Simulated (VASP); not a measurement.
**Si (a cell with a defect): single point with PBE**

System: Si (a cell with a defect).

```
Si
1.0
     0.00000    5.43000    5.43000
     5.43000    0.00000    5.43000
     5.43000    5.43000    0.00000
Si
17
Cartesian
  -0.2003 -0.1126 0.1640
  1.1094 1.2607 1.6532
  2.5070 2.3756 0.3148
  3.8352 3.8801 1.2866
  2.6754 -0.3759 2.3589
  3.9695 0.9680 3.8783
  5.2132 2.7478 2.7911
  6.8709 3.7977 4.1291
  -0.1711 2.6571 2.8634
  1.1815 4.1427 4.3841
  1.4525 4.5977 2.1985
  4.0177 6.5353 4.2914
  2.5416 2.4387 5.2636
  4.0671 3.5195 6.5825
  5.3761 5.2175 5.3777
  6.3790 6.6351 6.7396
  8.6392 6.3769 7.5784
```

- Program: VASP 6.6.1
- Task: single point
- Functional: PBE
- Potentials or basis: VASP PAW PBE potentials, release 64 (Si)
- Cutoff: 400 eV
- k mesh: 2 × 2 × 2
- Occupations: fermi-dirac, width 0.05 eV
- Spin: no spin polarisation
- Dipole correction: no
- Further INCAR settings: ALGO = Normal; EDIFF = 1e-06; NBANDS = 48

- Pressure: 4.5 GPa
- Largest force: 2.983 eV/Å
- Band gap on the k mesh: zero (bands 34 and 35 overlap by 0.37 eV)

Forces in eV/Å, atoms in the order of the input:
```
Si  -1.129  1.755  0.327
Si  -0.098 -1.779 -0.512
Si   0.305  0.114 -2.454
Si   0.006  1.016  1.378
Si  -0.044 -0.228  1.521
Si  -0.330  0.876  0.304
Si   0.131 -1.242  0.271
Si  -0.158  0.468 -0.419
Si  -0.010  0.214  2.068
Si   1.226 -1.715 -0.734
Si   1.108 -1.069 -0.153
Si  -1.429  1.407 -0.314
Si  -0.222 -0.989 -0.382
Si  -0.387  1.558 -0.346
Si   0.298 -2.636 -0.316
Si   0.288  2.958  0.250
Si   0.445 -0.708 -0.488
```

Stress tensor (GPa, compression positive):
```
 4.14  0.04  1.75
 0.04  3.71 -0.69
 1.75 -0.69  5.54
```

Levels at points of the mesh, in eV from the Fermi level:
| k point | band 30 | band 31 | band 32 | band 33 | band 34 | band 35 | band 36 | band 37 | band 38 | band 39 |
| --- | --- | --- | --- | --- | --- | --- | --- | --- | --- | --- |
| (0.00, 0.00, 0.00) | -1.14 | -1.13 | -0.68 | -0.59 | -0.48 | -0.04 | 0.09 | 0.22 | 0.70 | 0.87 |
| (0.50, 0.00, 0.00) | -1.31 | -0.97 | -0.92 | -0.78 | -0.43 | 0.25 | 0.68 | 0.83 | 1.23 | 1.46 |
| (0.00, 0.50, 0.00) | -1.30 | -1.12 | -0.90 | -0.66 | -0.47 | 0.68 | 0.76 | 1.09 | 1.39 | 1.48 |
| (0.00, 0.00, 0.50) | -1.18 | -1.13 | -1.00 | -0.87 | -0.32 | 0.14 | 0.59 | 0.68 | 1.08 | 1.30 |
| (0.50, 0.50, 0.50) | -1.11 | -1.02 | -0.95 | -0.56 | -0.32 | 0.12 | 0.59 | 0.84 | 1.11 | 1.30 |
| (0.50, 0.50, 0.00) | -1.70 | -1.57 | -1.25 | -1.01 | 0.33 | 0.52 | 1.14 | 1.37 | 1.39 | 1.85 |
| (0.00, 0.50, 0.50) | -1.58 | -1.36 | -1.13 | -0.44 | -0.25 | 0.54 | 1.15 | 1.35 | 1.57 | 1.89 |
| (0.50, 0.00, 0.50) | -1.67 | -1.40 | -1.11 | -0.53 | -0.29 | 0.44 | 1.31 | 1.42 | 1.56 | 2.00 |

Wall time 2.1 min on 1 thread of Intel Xeon 8481C, with other jobs on the host, peak memory 0.34 GiB.

Caveat: the k points lie up to 0.50 Å⁻¹ apart; the atoms stand as in a frame of molecular dynamics.
